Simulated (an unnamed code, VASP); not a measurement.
**Al2GaN3: VASP beside the unnamed code**

File INCAR:

```
ALGO     = Normal         # electronic algorithm
EDIFF    = 1E-6           # SCF threshold, eV
ENCUT    = 600            # plane-wave cutoff, eV
GGA      = PE             # functional
GGA_COMPAT= False        
ISIF     = 2              # what is computed and relaxed
ISMEAR   = 0              # smearing method
ISPIN    = 2              # spin polarisation
LASPH    = True           # aspherical terms in the spheres
LCHARG   = False          # write CHGCAR
LORBIT   = 11             # projections on sites
LREAL    = False          # projectors in reciprocal space
LWAVE    = False          # write WAVECAR
MAGMOM   = 0 0 0 1 1 1    # initial moments
NBANDS   = 30             # bands
NELM     = 200            # most SCF steps
PREC     = Accurate       # precision mode
SIGMA    = 0.1            # smearing width, eV
```

File KPOINTS:

```
k-points
0
Gamma
  6 6 6
```

The input POSCAR:

```
Al2GaN3
1.0
    2.0731541300      1.1969361000      6.1066389600
   -2.0731541300      1.1969361000      6.1066389600
    0.0000000000     -2.3938721900      6.1066389600
Al Ga N
2 1 3
Direct
    0.7693458000      0.7693458000      0.7693458000
    0.2306542000      0.2306542000      0.2306542000
    0.5000000000      0.5000000000      0.5000000000
    0.5000000000      0.5000000000      0.0000000000
    0.0000000000      0.5000000000      0.5000000000
    0.5000000000      0.0000000000      0.5000000000
```

Input for the unnamed code:

```yaml
crystal:
  lattice:
    - [2.07315413, 1.1969361, 6.10663896]
    - [-2.07315413, 1.1969361, 6.10663896]
    - [0.0, -2.39387219, 6.10663896]
  atoms:
    - { symbol: Al, position: [0.7693458, 0.7693458, 0.7693458] }
    - { symbol: Al, position: [0.2306542, 0.2306542, 0.2306542] }
    - { symbol: Ga, position: [0.5, 0.5, 0.5] }
    - { symbol: "N", position: [0.5, 0.5, 0.0], spin: 1.0 }
    - { symbol: "N", position: [0.0, 0.5, 0.5], spin: 1.0 }
    - { symbol: "N", position: [0.5, 0.0, 0.5], spin: 1.0 }
basis:
  ecutwfc: 420
kpoints:
  mp_grid: { grid: [6, 6, 6] }
hamiltonian:
  xc: pbe
scf:
  occupations: { method: gaussian, width: 0.1 }
  lower_state_search: "off"
output:
  forces: true
  stress: true
  eigenvalues: true
  populations: true
magnetization:
  spin_polarized: true
```

Alike in both runs: task single point; functional PBE; k mesh 6 × 6 × 6; occupations gaussian, width 0.1 eV; collinear spin.

|  | VASP | unnamed code |
| --- | --- | --- |
| version | VASP 6.6.1 | unnamed code |
| potentials or method | VASP PAW PBE potentials, release 64 (Al, Ga_d, N) | scalar-relativistic, plane waves, PAW |
| plane-wave cutoff (eV) | 600 | 420 |
| valence electrons in the cell | 34 | 34 |

```csv
,VASP,unnamed code,unnamed code less VASP
gap on the k mesh at the Fermi level (eV),none,none,-
pressure (GPa),-12.2,-12.1,+0.13
"traceless stress, the component that is largest in VASP (GPa)",-13.90,-13.92,-0.020
rms of the force components (eV/Å),1.131,1.133,+0.0019
net moment per atom (μB),0.14,0.14,0.000
size of the moment on the site where the two differ most (μB),0.22,0.25,+0.030
```

Site moments also hang on the region over which each program counts them. Atom by atom the forces differ by 0.002 eV/Å (rms over components). A gap of «none» marks a metal or a gap that the smearing closes.

How long it took:

- unnamed code: 16 s of wall time on 1 thread of an Arm Neoverse V2, started by `dft run input.yaml --threads 1 --pin off --max-ram 2560MiB --backend cpu --events-out ev --progress --plain --runs-dir out`.

Each run was timed once on a shared host, so it is rough. A run may also have computed things that aren't shown. The unnamed code was a development build. These times show the scale of the cost.
